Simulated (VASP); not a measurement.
# Mg (Im-3m) in VASP: relaxation of cell and atoms with PBEsol

Aim: the relaxation of cell and atoms of Mg with PBEsol.

Everything below comes from runs of VASP 6.6.1. Logs are shortened: lines on timing, memory, paths and dates and some standing lists are left out, and cuts for length are marked.

## (1) The cell of the first run

Symmetry: Im-3m, No. 229, cubic system. The conventional cell has a = 2.913 Å, b = 2.913 Å, c = 2.913 Å, α = 90.00°, β = 90.00°, γ = 90.00°. Within 3.3 Å of Mg (site symmetry m-3m) lie 14 Mg at 2.52 to 2.91 Å.

This isn't the form of Mg at room conditions, which is hcp.

## (2) Relaxation of cell and atoms, PBEsol

INCAR

```
SYSTEM = Mg
PREC = Accurate ; ENCUT = 600
EDIFF = 1E-7 ; ISMEAR = 0
SIGMA = 0.1 ; LREAL = .FALSE.
LASPH = .TRUE. ; NELM = 120
ALGO = Normal ; ISIF = 3
LWAVE = .FALSE. ; LCHARG = .FALSE.
GGA = PS ; IBRION = 2
NSW = 80 ; EDIFFG = -0.05
GGA_COMPAT = .FALSE. ; NELMIN = 4
```

KPOINTS

```
Automatic mesh
0
G
  10 10 10
  0 0 0
```

POSCAR

```
Mg
1.0
   -1.4564240617      1.4564240617      1.4564240617
    1.4564240617     -1.4564240617      1.4564240617
    1.4564240617      1.4564240617     -1.4564240617
Mg
1
Direct
    0.0000000000      0.0000000000      0.0000000000
```

Potentials or basis: VASP PAW PBE potentials, release 64 (Mg).

Launch:

```sh
cat potpaw_PBE.64/Mg/POTCAR > POTCAR
mpirun -np 1 vasp_std > vasp.out
```

OUTCAR:

```text
SYSTEM = Mg
   PREC = Accurate
   ENCUT = 600
   EDIFF = 1E-7
   ISMEAR = 0
   LREAL = .FALSE.
   LASPH = .TRUE.
   NELM = 120
   ISIF = 3
   GGA = PS
   IBRION = 2
   NSW = 80
   EDIFFG = -0.05
   NELMIN = 4

 ion  position               nearest neighbor table
   1  0.000  0.000  0.000-

  LATTYP: Found a body centered cubic cell.
 ALAT       =     2.9128481234

  Lattice vectors:

 A1 = (  -1.4564240617,   1.4564240617,   1.4564240617)
 A2 = (   1.4564240617,  -1.4564240617,   1.4564240617)
 A3 = (   1.4564240617,   1.4564240617,  -1.4564240617)

Analysis of symmetry for initial positions (statically):
=====================================================================
 Subroutine PRICEL returns:
 Original cell was already a primitive cell.

 Routine SETGRP: Setting up the symmetry group for a
 body centered cubic supercell.

 Subroutine GETGRP returns: Found 48 space group operations
 (whereof 48 operations were pure point group operations)
 out of a pool of 48 trial point group operations.

The static configuration has the point symmetry O_h .

Analysis of symmetry for dynamics (positions and initial velocities):
=====================================================================
 Subroutine PRICEL returns:
 Original cell was already a primitive cell.

 Routine SETGRP: Setting up the symmetry group for a
 body centered cubic supercell.

 Subroutine GETGRP returns: Found 48 space group operations
 (whereof 48 operations were pure point group operations)
 out of a pool of 48 trial point group operations.

The dynamic configuration has the point symmetry O_h .

 Subroutine INISYM returns: Found 48 space group operations
 (whereof 48 operations are pure point group operations),
 and found     1 'primitive' translations

----------------------------------------------------------------------------------------

                                     Primitive cell

  volume of cell :      12.3573

  direct lattice vectors                    reciprocal lattice vectors
    -1.456424062  1.456424062  1.456424062     0.000000000  0.343306605  0.343306605
     1.456424062 -1.456424062  1.456424062     0.343306605  0.000000000  0.343306605
     1.456424062  1.456424062 -1.456424062     0.343306605  0.343306605  0.000000000

  length of vectors
     2.522600472  2.522600472  2.522600472     0.485508857  0.485508857  0.485508857

  position of ions in fractional coordinates (direct lattice)
     0.000000000  0.000000000  0.000000000

  ion indices of the primitive-cell ions
   primitive index   ion index
                 1           1

[... 55 lines left out ...]
   total plane-waves  NPLWV =   8000
   dimension x,y,z NGX =    20 NGY =   20 NGZ =   20
   dimension x,y,z NGXF=    40 NGYF=   40 NGZF=   40
   ions per type =               1
   NGX,Y,Z   is equivalent  to a cutoff of  13.18, 13.18, 13.18 a.u.
   NGXF,Y,Z  is equivalent  to a cutoff of  26.36, 26.36, 26.36 a.u.
 SYSTEM =  Mg
   PREC   = accura    normal or accurate (medium, high low for compatibility)
   ISTART =      0    job   : 0-new  1-cont  2-samecut
   ICHARG =      2    charge: 1-file 2-atom 10-const
   ISPIN  =      1    spin polarized calculation?
   LNONCOLLINEAR =      F non collinear calculations
   LSORBIT =      F    spin-orbit coupling
   LASPH  =      T    aspherical Exc in radial PAW
   ENCUT  =  600.0 eV  44.10 Ry    6.64 a.u.   5.04  5.04  5.04*2*pi/ulx,y,z
   NELM   =    120;   NELMIN=  4; NELMDL= -5     # of ELM steps
   EDIFF  = 0.1E-06   stopping-criterion for ELM
   LREAL  =      F    real-space projection
   EDIFFG = -.5E-01   stopping-criterion for IOM
   NSW    =     80    number of steps for IOM
   IBRION =      2    ionic relax: 0-MD 1-quasi-New 2-CG
   NFREE  =      1    steps in history (QN), initial steepest desc. (CG)
   ISIF   =      3    stress and relaxation
   ISYM   =      2    0-nonsym 1-usesym 2-fastsym
   POTIM  = 0.5000    time-step for ionic-motion
   TEBEG  =    0.0;   TEEND  =   0.0 temperature during run
   PSTRESS=    0.0 pullay stress
   NELECT =       2.0000    total number of electrons
   NUPDOWN=      -1.0000    fix difference up-down
   EMIN   =  10.00;   EMAX   =-10.00  energy-range for DOS
   EFERMI =   0.00;   METHOD = LEGACY
   ISMEAR =     0;   SIGMA  =   0.10  broadening in eV -4-tet -1-fermi 0-gaus
   EFERMI_NEDOS =   21; number of points for ismear=-14 and -15
   IALGO  =     38    algorithm
   IMIX   =      4    mixing-type and parameters
     AMIX     =   0.40;   BMIX     =  1.00
     AMIX_MAG =   1.60;   BMIX_MAG =  1.00
  volume/ion in A,a.u.               =      12.36        83.39
  Fermi-wavevector in a.u.,A,eV,Ry     =   0.892162  1.685941 10.829595  0.795953
  Thomas-Fermi vector in A             =   2.014075
   LORBIT       =      0    0 simple, 1 ext, 2 COOP (PROOUT), +10 PAW based schemes
   GGA     = PS    functional components
   LHFCALC =     F    Hartree Fock is set to
   AEXX    =    0.0000 exact exchange contribution
   IVDW    =     0    specifies the selected vdW correction
   LEPSILON=     F    determine dielectric tensor
   LRPA    =     F    only Hartree local field effects (RPA)
 conjugate gradient relaxation of ions
 non-spin polarized calculation
 Gauss-broadening in eV      SIGMA  =   0.10
  energy-cutoff  :      600.00
  volume of cell :       12.36
 maximum number of plane-waves:       422
   NGX =  9   NGY =  9   NGZ =  9

--------------------------------------- Ionic step        1  -------------------------------------------

 number of electron       2.0000000 magnetization

 Free energy of the ion-electron system (eV)
  ---------------------------------------------------
  ext. energy  EPLUGINS =         0.00000000
  ---------------------------------------------------
  free energy    TOTEN  =        -0.31617502 eV

  energy without entropy =       -0.31394928  energy(sigma->0) =       -0.31506215

 E-fermi :   7.0435     XC(G=0): -10.7404

 val. band max:        7.0398713789   @ k =  -0.4000   0.4000   0.4000
 cond. band min:       7.0620848580   @ k =   0.3000   0.3000   0.1000
 fundamental gap:      0.0222134791
 Fermi energy:         7.0435090648

 k-point     1 :       0.0000    0.0000    0.0000
  band No.  band energies     occupation
      1      -3.2112      2.00000
      2      24.6160      0.00000
      3      24.6160      0.00000
      4      24.6160      0.00000
      5      27.4549      0.00000
[... 288 lines left out ...]
--------------------------------------- Ionic step        4  -------------------------------------------

 number of electron       2.0000000 magnetization

 Free energy of the ion-electron system (eV)
  ---------------------------------------------------
  ext. energy  EPLUGINS =         0.00000000
  ---------------------------------------------------
  free energy    TOTEN  =        -1.70024396 eV

  energy without entropy =       -1.69729764  energy(sigma->0) =       -1.69877080

 E-fermi :   2.8227     XC(G=0):  -8.5784

 val. band max:        2.6843160497   @ k =   0.5000   0.5000   0.2000
 cond. band min:       2.8547542895   @ k =   0.4000   0.1000   0.0000
 fundamental gap:      0.1704382398
 Fermi energy:         2.8226890771

 k-point     1 :       0.0000    0.0000    0.0000
  band No.  band energies     occupation
      1      -4.3212      2.00000
      2      15.7662      0.00000
      3      15.7662      0.00000
      4      15.7662      0.00000
      5      17.8044      0.00000
[... 212 lines left out ...]
  FREE ENERGIE OF THE ION-ELECTRON SYSTEM (eV)
  ---------------------------------------------------
  free  energy   TOTEN  =        -1.7002439648 eV

  energy  without entropy=       -1.6972976426  energy(sigma->0) =       -1.69877080

 reached required accuracy - stopping structural energy minimisation
```

OSZICAR:

```text
N       E                     dE             d eps       ncg     rms          rms(c)
DAV:   1     0.807001451399E+00    0.80700E+00   -0.99455E+02   540   0.327E+02
DAV:   2    -0.358782894755E+00   -0.11658E+01   -0.11161E+01   625   0.213E+01
DAV:   3    -0.364543102180E+00   -0.57602E-02   -0.57332E-02   615   0.173E+00
DAV:   4    -0.364561248861E+00   -0.18147E-04   -0.18146E-04   640   0.656E-02
[... 25 lines left out ...]
       N       E                     dE             d eps       ncg     rms          rms(c)
DAV:   1    -0.170035712289E+01   -0.37628E-02   -0.31142E-02   550   0.954E-01    0.566E-02
DAV:   2    -0.170029907127E+01    0.58052E-04   -0.13916E-04   550   0.936E-02    0.362E-02
DAV:   3    -0.170024391061E+01    0.55161E-04   -0.50794E-06   540   0.170E-02    0.171E-03
DAV:   4    -0.170024396475E+01   -0.54145E-07   -0.71303E-08   505   0.182E-03
   4 F= -.17002440E+01 E0= -.16987708E+01  d E =-.138407E+01
```

CONTCAR:

```text
Mg
   1.00000000000000
    -1.7824063259588017    1.7824063259588017    1.7824063259588017
     1.7824063259588017   -1.7824063259588017    1.7824063259588017
     1.7824063259588017    1.7824063259588017   -1.7824063259588017
  Mg
     1
Direct
     1.0000000000000000    0.0000000000000000    1.0000000000000000

  0.00000000E+00  0.00000000E+00  0.00000000E+00
```

Run time: 12 s. Hardware: 1 thread of Intel Xeon 8481C, shared host; peak memory 0.12 GiB.

What came out:

```
Free energy                           : -1.7002 eV
Relaxed volume                        : 22.65 Å³/atom
Relaxed cell                          : a = 3.087 Å, b = 3.087 Å, c = 3.087 Å, α = 109.47°, β = 109.47°, γ = 109.47°
Space group after relaxing (to 0.1 Å) : Im-3m (No. 229)
Energy gained by relaxing             : 1384.1 meV/atom
Ionic steps                           : 4
Pressure after relaxing               : -0.2 GPa
Band gap on the k mesh                : zero (bands 1 and 2 overlap by 4.80 eV)
```

Step by step:
| step | energy change (eV) | largest force (eV/Å) | pressure (GPa) | volume (Å³) |
| --- | --- | --- | --- | --- |
| 1 | 0.0000 | 0.0000 | 71.53 | 12.36 |
| 2 | -1.3565 | 0.0000 | -3.19 | 25.08 |
| 3 | -1.3804 | 0.0000 | 1.48 | 21.72 |
| 4 | -1.3841 | 0.0000 | -0.17 | 22.65 |

Final structure:
```
CELL_PARAMETERS angstrom
-1.78241 1.78241 1.78241
1.78241 -1.78241 1.78241
1.78241 1.78241 -1.78241
ATOMIC_POSITIONS crystal
Mg 0.00000 0.00000 0.00000
```

Levels at points of the mesh, in eV from the Fermi level:
```tsv
k point	band 1	band 2	band 3	band 4
(0.00, 0.00, 0.00)	-7.14	12.94	12.94	12.94
(0.50, 0.00, 0.00)	-1.65	-1.05	8.52	9.28
(0.50, 0.50, 0.50)	3.74	3.74	3.74	3.86
```

Caveat: the volume moved by over 15 % at a fixed basis, so the end points are rough; the PAW data sets were made with another functional, which shifts forces and pressure a little.

The gap in the log of VASP goes by the Fermi energy; the results here count the filled bands.